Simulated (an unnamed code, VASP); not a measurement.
# One calculation of MnSi, two programs

```
CELL_PARAMETERS angstrom
4.55800 0.00000 0.00000
0.00000 4.55800 0.00000
0.00000 0.00000 4.55800
ATOMIC_POSITIONS crystal
Mn 0.13556 0.13556 0.13556
Mn 0.63556 0.36444 0.86444
Mn 0.86444 0.63556 0.36444
Mn 0.36444 0.86444 0.63556
Si 0.84485 0.84485 0.84485
Si 0.34485 0.65515 0.15515
Si 0.15515 0.34485 0.65515
Si 0.65515 0.15515 0.34485
```

Alike in both runs: functional PBE; k mesh 8 × 8 × 8; occupations fermi-dirac, width 0.05 eV; collinear spin.

The unnamed code relaxed the structure, and its values are those at the end. VASP's run is a single point on that final structure, the one shown.

|  | VASP | unnamed code |
| --- | --- | --- |
| version | VASP 6.6.1 | unnamed code |
| potentials or method | VASP PAW PBE potentials, release 64 (Mn_pv, Si) | scalar-relativistic, plane waves, PAW |
| plane-wave cutoff (eV) | 520 | 420 |
| valence electrons in the cell | 68 | 76 |

|  | VASP | unnamed code | unnamed code less VASP |
| --- | --- | --- | --- |
| gap on the k mesh at the Fermi level (eV) | none | none | - |
| pressure (GPa) | -5.3 | -5.2 | +0.05 |
| rms of the force components (eV/Å) | 0.006 | 0.001 | -0.0051 |
| net moment per atom (μB) | 0.49 | 0.49 | 0.000 |
| size of the moment on the site where the two differ most (μB) | 1.06 | 1.01 | -0.049 |

Site moments also hang on the region over which each program counts them. A gap of «none» marks a metal or a gap that the smearing closes. VASP's potentials hold 68 valence electrons a cell and the unnamed code's 76, so a difference there can come from the potentials and not from the codes. The unnamed code's warnings: stress scf threshold loose.

Time and hardware:

- unnamed code: 19 s of wall time on 8 threads of an Intel Xeon Platinum 8488C (Sapphire Rapids), started by `dft run input.yaml --threads 8 --pin off --max-ram 16384MiB --backend cpu --events-out ev --progress --plain --runs-dir out`.

Each time is that of a single run on a shared host, so it is rough. The unnamed code's time covers its whole relaxation, of 4 steps. The unnamed code was a development build. These times show the scale of the cost.
